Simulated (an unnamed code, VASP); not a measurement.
**Two plane-wave programs on P**

The input INCAR:

```
SYSTEM = P
  ALGO = Normal
  EDIFF = 1E-7
  ENCUT = 520
  GGA = PS
  ISIF = 2
  ISMEAR = 0
  LASPH = .True.
  LCHARG = .True.
  LELF = .True.
  LREAL = .False.
  LVHAR = .True.
  LWAVE = .False.
  NBANDS = 18
  NELM = 100
  PREC = Accurate
  SIGMA = 0.05
```

File KPOINTS:

```
k-points
0
Gamma
  8 1 6
  0 0 0
```

File POSCAR:

```
P
1.0
    3.0216177471      0.0000000000      0.0000000000
    0.0000000000     32.0847673518      0.0000000000
    0.0000000000      0.0000000000      4.2594337445
P
4
Direct
    0.0000000000      0.9696876239      0.5826201324
    0.0000000000      0.0303123761      0.4173798676
    0.5000000000      0.0303123761      0.0826201324
    0.5000000000      0.9696876239      0.9173798676
```

Input for the unnamed code:

```yaml
crystal:
  lattice:
    - [3.0216177471, 0.0, 0.0]
    - [0.0, 32.0847673518, 0.0]
    - [0.0, 0.0, 4.2594337445]
  atoms:
    - { symbol: P, position: [0.0, 0.9696876239, 0.5826201324] }
    - { symbol: P, position: [0.0, 0.0303123761, 0.4173798676] }
    - { symbol: P, position: [0.5, 0.0303123761, 0.0826201324] }
    - { symbol: P, position: [0.5, 0.9696876239, 0.9173798676] }
basis:
  ecutwfc: 420
kpoints:
  mp_grid: { grid: [8, 1, 6] }
hamiltonian:
  xc: pbesol
scf:
  occupations: { method: gaussian, width: 0.05 }
output:
  forces: true
  stress: true
  eigenvalues: true
```

Change from the starting cell: strain -0.080 along x and y, -0.040 along z, atoms carried along.

Alike in both runs: task single point; functional PBEsol; k mesh 8 × 1 × 6; occupations gaussian, width 0.05 eV; no spin polarisation.

```csv
,VASP,unnamed code
version,VASP 6.6.1,unnamed code
potentials or method,"VASP PAW PBE potentials, release 64 (P)","scalar-relativistic, plane waves, PAW"
plane-wave cutoff (eV),520,420
valence electrons in the cell,20,20
```

VASP gave:

- gap on the k mesh at the Fermi level (eV): 0.60
- least direct gap on the mesh (eV): 0.81
- rms of the force components (eV/Å): 1.420

Question: Estimate the unnamed code's values.

Answer: gap on the k mesh at the Fermi level (eV): 0.56; least direct gap on the mesh (eV): 0.80; rms of the force components (eV/Å): 1.442.

VASP's potentials were made for PBE, not for PBEsol. Atom by atom the forces differ by 0.022 eV/Å (rms over components).

How long it took:

|  | unnamed code | VASP |
| --- | --- | --- |
| wall time | 3.5 s | not given |
| run on | 2 threads | 1 core |
| processor | AMD EPYC 7R43 (Zen 3) | Intel Xeon Platinum 8488C (Sapphire Rapids) |
| launch command | `dft run input.yaml --threads 2 --pin off --max-ram 5120MiB --backend cpu --events-out ev --progress --plain --runs-dir out` | `mpirun -np 1 vasp_std > vasp.out` |

Each time is that of a single run on a shared host, so it is rough. A run may also have computed things that aren't shown. The unnamed code was a development build. These times show the scale of the cost.
